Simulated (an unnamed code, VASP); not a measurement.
## Two plane-wave programs on CdSe

Contents of INCAR:

```
  ALGO = Normal
  EDIFF = 1E-7
  EDIFFG = -0.002
  ENCUT = 450
  GGA = CA
  GGA_COMPAT = F
  IBRION = 2
  ISIF = 2
  ISMEAR = 0
  LASPH = T
  LCHARG = F
  LREAL = F
  LWAVE = F
  NELM = 120
  NELMIN = 4
  NSW = 60
  PREC = Accurate
  SIGMA = 0.02
```

The input KPOINTS:

```
k-points
0
Gamma
  8 8 8
```

POSCAR

```
CdSe
1.0
   -0.0240325821      3.0100809108      3.0341134930
    3.0100809108     -0.0240325821      3.0341134930
    2.9860483287      2.9860483287      0.0000000000
Cd Se
1 1
Direct
    0.0000000000      0.0000000000      0.0000000000
    0.2500000000      0.2500000000      0.2500000000
```

Input for the unnamed code:

```yaml
crystal:
  lattice:
    - [-0.0240325821, 3.0100809108, 3.034113493]
    - [3.0100809108, -0.0240325821, 3.034113493]
    - [2.9860483287, 2.9860483287, 0.0]
  atoms:
    - { symbol: Cd, position: [0.0, 0.0, 0.0] }
    - { symbol: Se, position: [0.25, 0.25, 0.25] }
basis:
  ecutwfc: 420
kpoints:
  mp_grid: { grid: [8, 8, 8] }
hamiltonian:
  xc: lda
  pseudopotentials: { kind: paw, paw: { folder: soft_1 } }
scf:
  occupations: { method: gaussian, width: 0.02 }
output:
  forces: true
  stress: true
  eigenvalues: true
relax:
  adjacent_minimum: "off"
  f_tol: 0.002
  max_steps: 40
```

Change from the starting cell: strained cell.

Alike in both runs: task relaxation of the atoms; functional LDA; k mesh 8 × 8 × 8; occupations gaussian, width 0.02 eV; no spin polarisation.

```csv
,VASP,unnamed code
version,VASP 6.6.1,unnamed code
potentials or method,"VASP PAW LDA potentials, release 64 (Cd, Se), cutoff 450 eV","scalar-relativistic, plane waves, PAW"
valence electrons in the cell,18,36
```

|  | VASP | unnamed code | unnamed code less VASP |
| --- | --- | --- | --- |
| gap on the k mesh at the Fermi level, each at its own relaxed structure (eV) | 0.36 | 0.33 | -0.031 |

LDA's correlation is that of Perdew and Zunger in VASP and of Perdew and Wang (1992) in the unnamed code. VASP's potentials hold 18 valence electrons a cell and the unnamed code's 36, so a difference there can come from the potentials and not from the codes. The unnamed code's warnings: stress scf threshold loose.

Run times:

- unnamed code: 8.4 s of wall time on 4 threads of an Arm Neoverse V1, started by `dft run input.yaml --threads 4 --pin off --max-ram 10240MiB --backend cpu --events-out ev --progress --plain --runs-dir out`.

Each time is that of a single run on a shared host, so it is rough. The unnamed code's time covers its whole relaxation, of 3 steps. The unnamed code was a development build. These times show the scale of the cost.
